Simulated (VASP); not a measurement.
# InSb3 (P4/mmm) in VASP: further runs, part 2 of 2

VASP 6.6.1. The steps go on from the part before.

## 4. Single point, PBE+D3(BJ) (strain +0.000 along x and y, -0.040 along z)

Input file INCAR:

```
SYSTEM = InSb3
PREC = Accurate
ENCUT = 520
EDIFF = 1E-6
ISMEAR = 0
SIGMA = 0.15
LREAL = .FALSE.
LASPH = .TRUE.
NELM = 100
ALGO = Normal
ISIF = 2
LWAVE = .FALSE.
LCHARG = .FALSE.
GGA = PE
IVDW = 12
NBANDS = 22
```

Input file KPOINTS:

```
regular mesh
0
G
  10 10 10
  0 0 0
```

Input file POSCAR:

```
InSb3
1.0
    4.7333130259      0.0000000000      0.0000000000
    0.0000000000      4.7333130259      0.0000000000
    0.0000000000      0.0000000000      4.5439805049
In Sb
1 3
Direct
    0.0000000000      0.0000000000      0.0000000000
    0.5000000000      0.0000000000      0.5000000000
    0.0000000000      0.5000000000      0.5000000000
    0.5000000000      0.5000000000      0.0000000000
```

Potentials or basis: VASP PAW PBE potentials, release 64 (In_d, Sb).

Started as:

```
$ cat potpaw_PBE.64/In_d/POTCAR potpaw_PBE.64/Sb/POTCAR > POTCAR
$ mpirun -np 1 vasp_std > vasp.out
```

OUTCAR:

```text
SYSTEM = InSb3
   PREC = Accurate
   ENCUT = 520
   EDIFF = 1E-6
   ISMEAR = 0
   LREAL = .FALSE.
   LASPH = .TRUE.
   NELM = 100
   ISIF = 2
   GGA = PE
   IVDW = 12
 IVDW          = 12

 ion  position               nearest neighbor table
   1  0.000  0.000  0.000-   2 3.28   3 3.28   2 3.28   3 3.28   3 3.28   3 3.28   2 3.28   2 3.28
                             4 3.35   4 3.35   4 3.35   4 3.35
   2  0.500  0.000  0.500-   1 3.28   4 3.28   1 3.28   4 3.28   4 3.28   4 3.28   1 3.28   1 3.28
                             3 3.35   3 3.35   3 3.35   3 3.35
   3  0.000  0.500  0.500-   1 3.28   4 3.28   1 3.28   4 3.28   1 3.28   1 3.28   4 3.28   4 3.28
                             2 3.35   2 3.35   2 3.35   2 3.35
   4  0.500  0.500  0.000-   2 3.28   3 3.28   2 3.28   3 3.28   2 3.28   2 3.28   3 3.28   3 3.28
                             1 3.35   1 3.35   1 3.35   1 3.35

  LATTYP: Found a simple tetragonal cell.
 ALAT       =     4.7333130259
 C/A-ratio  =     0.9600000000

  Lattice vectors:

 A1 = (   4.7333130259,   0.0000000000,   0.0000000000)
 A2 = (   0.0000000000,   4.7333130259,   0.0000000000)
 A3 = (   0.0000000000,   0.0000000000,   4.5439805049)

Analysis of symmetry for initial positions (statically):
=====================================================================
 Subroutine PRICEL returns:
 Original cell was already a primitive cell.

 Routine SETGRP: Setting up the symmetry group for a
 simple tetragonal supercell.

 Subroutine GETGRP returns: Found 16 space group operations
 (whereof 16 operations were pure point group operations)
 out of a pool of 16 trial point group operations.

The static configuration has the point symmetry D_4h.

Analysis of symmetry for dynamics (positions and initial velocities):
=====================================================================
 Subroutine PRICEL returns:
 Original cell was already a primitive cell.

 Routine SETGRP: Setting up the symmetry group for a
 simple tetragonal supercell.

 Subroutine GETGRP returns: Found 16 space group operations
 (whereof 16 operations were pure point group operations)
[... 129 lines left out ...]
  Thomas-Fermi vector in A             =   2.200171
   LORBIT       =      0    0 simple, 1 ext, 2 COOP (PROOUT), +10 PAW based schemes
   GGA     = PE    functional components
   LHFCALC =     F    Hartree Fock is set to
   AEXX    =    0.0000 exact exchange contribution
   IVDW    =    12    specifies the selected vdW correction
   LEPSILON=     F    determine dielectric tensor
   LRPA    =     F    only Hartree local field effects (RPA)
 non-spin polarized calculation
 Gauss-broadening in eV      SIGMA  =   0.15
  energy-cutoff  :      520.00
  volume of cell :      101.80
 maximum number of plane-waves:      2766
 NGX is ok and might be reduce to    36

 number of electron      28.0000008 magnetization

 Free energy of the ion-electron system (eV)
  ---------------------------------------------------
  ext. energy  EPLUGINS =         0.00000000
  ---------------------------------------------------
  free energy    TOTEN  =       -14.10450732 eV

  energy without entropy =      -14.08662766  energy(sigma->0) =      -14.09556749

 E-fermi :   8.9230     XC(G=0): -10.4515

 val. band max:        8.9109534422   @ k =   0.3000   0.0000   0.3000
 cond. band min:       8.9378770098   @ k =   0.3000   0.3000   0.2000
 fundamental gap:      0.0269235676
 Fermi energy:         8.9229504750

 k-point     1 :       0.0000    0.0000    0.0000
  band No.  band energies     occupation
      1      -5.6757      2.00000
      2      -5.6659      2.00000
      3      -5.6461      2.00000
      4      -5.6461      2.00000
      5      -5.6458      2.00000
      6      -3.8760      2.00000
[... 589 lines left out ...]
     21      14.7372      0.00000
     22      14.8238      0.00000

 [... further k-points ...]

------------------------ aborting loop because EDIFF is reached ----------------------------------------

 Edisp (eV)   -1.99178

 E8    (eV) :    -0.9343

  FORCE on cell =-STRESS in cart. coord.  units (eV):
  Direction    XX          YY          ZZ          XY          YZ          ZX
  --------------------------------------------------------------------------------------
  -------------------------------------------------------------------------------------
  Total       1.61329     1.61329     1.59696     0.00000    -0.00000     0.00000
  in kB      25.38962    25.38962    25.13260     0.00000    -0.00000     0.00000
  external pressure =       25.30 kB  Pullay stress =        0.00 kB

 VOLUME and BASIS-vectors are now :
 -----------------------------------------------------------------------------
  energy-cutoff  :      520.00
  volume of cell :      101.80
      direct lattice vectors                 reciprocal lattice vectors
     4.733313026  0.000000000  0.000000000     0.211268512  0.000000000  0.000000000
     0.000000000  4.733313026  0.000000000     0.000000000  0.211268512  0.000000000
     0.000000000  0.000000000  4.543980505     0.000000000  0.000000000  0.220071367

 POSITION                                       TOTAL-FORCE (eV/Angst)
 -----------------------------------------------------------------------------------
      0.00000      0.00000      0.00000         0.000000      0.000000      0.000000
      2.36666      0.00000      2.27199         0.000000      0.000000      0.000000
      0.00000      2.36666      2.27199         0.000000      0.000000      0.000000
      2.36666      2.36666      0.00000         0.000000      0.000000      0.000000
 -----------------------------------------------------------------------------------
    total drift:                               -0.000000     -0.000000     -0.000000

  FREE ENERGIE OF THE ION-ELECTRON SYSTEM (eV)
  ---------------------------------------------------
  free  energy   TOTEN  =       -16.0962860195 eV

  energy  without entropy=      -16.0784063568  energy(sigma->0) =      -16.08734619
```

OSZICAR:

```text
N       E                     dE             d eps       ncg     rms          rms(c)
DAV:   1     0.193251238828E+03    0.19325E+03   -0.11108E+04  5544   0.120E+03
DAV:   2     0.241638136844E+01   -0.19083E+03   -0.18399E+03  6084   0.300E+02
DAV:   3    -0.135870097602E+02   -0.16003E+02   -0.15417E+02  6902   0.877E+01
DAV:   4    -0.141203254171E+02   -0.53332E+00   -0.53170E+00  6474   0.165E+01
DAV:   5    -0.141445755458E+02   -0.24250E-01   -0.24248E-01  8238   0.370E+00    0.406E+00
DAV:   6    -0.141148377535E+02    0.29738E-01   -0.45919E-02  6924   0.296E+00    0.230E+00
DAV:   7    -0.141048647304E+02    0.99730E-02   -0.23922E-02  7506   0.167E+00    0.189E-01
DAV:   8    -0.141044998967E+02    0.36483E-03   -0.23501E-03  6724   0.618E-01    0.641E-02
DAV:   9    -0.141045072585E+02   -0.73618E-05   -0.12830E-04  6678   0.862E-02    0.192E-02
DAV:  10    -0.141045073195E+02   -0.61008E-07   -0.67095E-06  7462   0.180E-02
   1 F= -.16096286E+02 E0= -.16087346E+02  d E =-.178797E-01
```

Run time: 3.2 min. Hardware: 1 thread of Intel Xeon 6975P-C (Granite Rapids), shared host; peak memory 0.4 GiB.

What came out:

```
Free energy                : -16.0963 eV
Pressure                   : 2.5 GPa
Band gap on the k mesh     : zero (bands 14 and 15 overlap by 4.84 eV)
Dispersion energy per atom : -0.498 eV
```

Levels at points of the mesh, in eV from the Fermi level:
```
           k point  band 11  band 12  band 13  band 14  band 15  band 16  band 17  band 18
(0.00, 0.00, 0.00)    -4.45    -3.54     0.42     0.42     0.54     1.90     1.91     1.91
(0.50, 0.00, 0.00)    -2.99    -2.49    -2.13    -1.11    -0.91     2.30     2.43     2.65
(0.50, 0.50, 0.00)    -1.37    -1.33    -1.33    -1.06    -1.06     0.10     1.16     3.26
(0.00, 0.00, 0.50)    -3.15    -2.36    -2.36    -1.43    -1.13     2.18     2.18     2.76
(0.50, 0.00, 0.50)    -1.79    -1.78    -1.58    -1.30    -1.24    -0.49     0.86     3.80
(0.50, 0.50, 0.50)    -5.48    -5.41    -4.96     3.60     3.71     4.15     4.15     4.25
```

Caveat: the cell differs from its parent crystal (strain +0.000 along x and y, -0.040 along z); spin-orbit coupling is left out, which moves the levels of the heavy elements.

## 5. Overview

```csv
cell,gap on the mesh (eV),pressure (GPa)
"a = 4.733, b = 4.733, c = 4.923 Å, 4 atoms",none,-2.1
"a = 4.544, b = 4.544, c = 4.733 Å, 4 atoms",none,5.7
"a = 4.733, b = 4.733, c = 4.544 Å, 4 atoms",none,2.5
```

Alike in all rows: task single point; level PBE+D3(BJ); potentials or basis VASP PAW PBE potentials, release 64 (In_d, Sb); no spin polarisation; k mesh 10 × 10 × 10; cutoff (eV) 520; smearing gaussian 0.15 eV.

Caveats: spin-orbit coupling is left out, which moves the levels of the heavy elements; the cell stands under pressure (at least some runs).

Absolute energies hang on the potentials; compare differences alone.

The gap in the log of VASP goes by the Fermi energy; the results here count the filled bands.